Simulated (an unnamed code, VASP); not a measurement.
AlN: VASP beside the unnamed code

```
CELL_PARAMETERS angstrom
-0.01526 2.02380 2.02380
2.02380 -0.01526 2.02380
2.02380 2.02380 -0.01526
ATOMIC_POSITIONS crystal
Al 0.00000 0.00000 0.00000
N 0.50000 0.50000 0.50000
```

Change from the starting cell: epitaxial_111 strain +1.0%.

Alike in both runs: task single point; functional HSE06; k mesh 8 × 8 × 8; no spin polarisation.

|  | VASP | unnamed code |
| --- | --- | --- |
| version | VASP 6.6.1 | unnamed code |
| potentials or method | VASP PAW PBE potentials, release 64 (Al, N) | plane waves, PAW |
| plane-wave cutoff (eV) | 520 | 420 |
| occupations | gaussian, width 0.01 eV | fixed |
| valence electrons in the cell | 8 | 8 |

```csv
,VASP,unnamed code,unnamed code less VASP
gap on the k mesh at the Fermi level (eV),5.70,5.76,+0.065
pressure (GPa),-6.4,-6.5,-0.10
"traceless stress, the component that is largest in VASP (GPa)",2.41,2.41,-0.001
```

The unnamed code's warnings: stress exchange threshold loose, stress scf threshold loose.

How long it took:

|  | VASP | unnamed code |
| --- | --- | --- |
| wall time | not given | 14 s |
| run on | 1 core | 2 threads |
| processor | Intel Xeon Platinum 8488C (Sapphire Rapids) | AMD EPYC 7R13 (Zen 3) |
| GPUs | none | 1 NVIDIA H100 GPU |
| launch command | `mpirun -np 1 vasp_std > vasp.out` | not recorded |

Each time is that of a single run on a host shared with other jobs, which can slow it. A run may also have computed things that aren't shown. The unnamed code was a development build. These times show the scale of the cost.
